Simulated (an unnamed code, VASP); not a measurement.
**Fe: VASP beside the unnamed code**

File INCAR:

```
SYSTEM = Fe
ALGO = Normal
EDIFF = 1E-7
EDIFFG = -0.005
ENCUT = 600
GGA = PE
GGA_COMPAT = .FALSE.
IBRION = 2
ISIF = 3
ISMEAR = -1
ISPIN = 2
LASPH = .TRUE.
LCHARG = .FALSE.
LMAXMIX = 4
LORBIT = 11
LREAL = .FALSE.
LWAVE = .FALSE.
MAGMOM = 2.5
NELM = 200
NELMIN = 4
NSW = 60
PREC = Accurate
SIGMA = 0.1
```

Contents of KPOINTS:

```
k-points
0
G
  21 21 21
  0 0 0
```

Contents of POSCAR:

```
Fe
1.0
   -1.4163059443      1.4163059443      1.4163059443
    1.4163059443     -1.4163059443      1.4163059443
    1.4163059443      1.4163059443     -1.4163059443
Fe
1
Direct
    0.0000000000      0.0000000000      0.0000000000
```

Input for the unnamed code:

```yaml
crystal:
  lattice:
    - [-1.4163059443, 1.4163059443, 1.4163059443]
    - [1.4163059443, -1.4163059443, 1.4163059443]
    - [1.4163059443, 1.4163059443, -1.4163059443]
  atoms:
    - { symbol: Fe, position: [0.0, 0.0, 0.0], spin: 2.5 }
magnetization:
  spin_polarized: true
kpoints:
  mp_grid: { grid: [21, 21, 21] }
scf:
  occupations: { method: fermi_dirac, width: 0.1 }
hamiltonian:
  xc: pbe
  pseudopotentials: { kind: paw }
output:
  forces: true
  stress: true
relax:
  f_tol: 0.005
  max_steps: 40
  cell: {}
```

Alike in both runs: task relaxation of cell and atoms; functional PBE; k mesh 21 × 21 × 21; occupations fermi-dirac, width 0.1 eV; collinear spin.

|  | VASP | unnamed code |
| --- | --- | --- |
| version | VASP 6.6.1 | unnamed code |
| potentials or method | VASP PAW PBE potentials, release 64 (Fe) | PAW with the unnamed code's default frozen-core files, scalar-relativistic |
| plane-wave cutoff (eV) | 600 | 420 |
| valence electrons in the cell | 8 | 16 |

```csv
,VASP,unnamed code,unnamed code less VASP
net moment per atom (μB),2.17,2.15,-0.017
size of the moment on the site where the two differ most (μB),2.17,2.20,+0.032
relaxed volume (Å³/atom),11.34,11.35,+0.010
relaxed length of the cell vector where the two differ most in proportion (Å),2.451,2.452,+0.0008
```

Site moments also hang on the region over which each program counts them. VASP's potentials hold 8 valence electrons a cell and the unnamed code's 16, so a difference there can come from the potentials and not from the codes.

Run times:

- unnamed code: 14 s of wall time on 2 threads of an Arm Neoverse V1, started by `dft run input.yaml --threads 2 --pin off --max-ram 6144MiB --backend cpu --events-out ev --progress --plain --runs-dir out`.

Each run was timed once on a shared host, so it is rough. The unnamed code's time covers its whole relaxation, of 4 steps. The unnamed code was a development build. These times show the scale of the cost.
